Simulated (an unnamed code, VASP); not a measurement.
**One calculation of Mo, two programs**

```
Mo
1.0
    -1.58164    1.58164    1.58164
     1.58164   -1.58164    1.58164
     1.58164    1.58164   -1.58164
Mo
1
Direct
  0.00000 0.00000 0.00000
```

Alike in both runs: task relaxation of cell and atoms; functional PBE; k mesh 18 × 18 × 18; occupations gaussian, width 0.1 eV; no spin polarisation.

|  | VASP | unnamed code |
| --- | --- | --- |
| version | VASP 6.6.1 | unnamed code |
| potentials or method | VASP PAW PBE potentials, release 64 (Mo_sv) | scalar-relativistic, plane waves, PAW |
| plane-wave cutoff (eV) | 500 | 420 |
| valence electrons in the cell | 14 | 14 |

|  | VASP | unnamed code | unnamed code less VASP |
| --- | --- | --- | --- |
| gap on the k mesh at the Fermi level, each at its own relaxed structure (eV) | none | none | - |
| relaxed volume (Å³/atom) | 15.82 | 15.78 | -0.031 |
| relaxed length of the cell vector where the two differ most in proportion (Å) | 2.739 | 2.737 | -0.0018 |

A gap of «none» marks a metal or a gap that the smearing closes.

How long it took:

|  | VASP | unnamed code |
| --- | --- | --- |
| wall time | not given | 2 s |
| run on | 1 core | 4 threads |
| processor | Intel Xeon 8259CL | Arm Neoverse V2 |
| launch command | `mpirun -np 1 vasp_std > vasp.out` | `dft run input.yaml --threads 4 --pin off --max-ram 11264MiB --backend cpu --events-out ev --progress --plain --runs-dir out` |

Each time is that of a single run on a shared host, so it is rough. The unnamed code's time covers its whole relaxation, of 4 steps. The unnamed code was a development build. These times show the scale of the cost.
